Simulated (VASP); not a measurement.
A run of VASP 6.6.1:

File INCAR:

```
PREC = Accurate
ENCUT = 600
EDIFF = 1E-6
ISMEAR = 0
SIGMA = 0.15
LREAL = F
LASPH = T
NELM = 120
ALGO = Normal
ISIF = 2
LWAVE = F
LCHARG = F
GGA = PE
NBANDS = 28
GGA_COMPAT = F
```

The input KPOINTS:

```
Automatic mesh
0
Gamma
  3 3 3
```

Contents of POSCAR:

```
HfSiO4
1.0
    4.9177105729      0.0000000000      0.0000000000
    0.0000000000      4.9177105729      0.0000000000
    0.0000000000      0.0000000000      2.6185951416
Hf Si O
1 1 4
Direct
    0.5000000000      0.5000000000      0.5000000000
    0.0000000000      0.0000000000      0.0000000000
    0.0000000000      0.7046047256      0.5000000000
    0.0000000000      0.2953952744      0.5000000000
    0.2953952744      0.0000000000      0.5000000000
    0.7046047256      0.0000000000      0.5000000000
```

Potentials or basis: VASP PAW PBE potentials, release 64 (Hf_pv, Si, O).

The run is started by

```console
$ cat potpaw_PBE.64/Hf_pv/POTCAR potpaw_PBE.64/Si/POTCAR potpaw_PBE.64/O/POTCAR > POTCAR
$ mpirun -np 1 vasp_std > vasp.out
```

Hardware: 1 thread of Intel(R) Xeon(R) Processor (Emerald Rapids), with other jobs on the host.

**Question.** Estimate the wall time of this run.

**Answer.** Wall time 23 s on 1 thread of Intel(R) Xeon(R) Processor (Emerald Rapids), on a shared host, peak memory 0.19 GiB. Counts: scf iterations 20, k points 6.
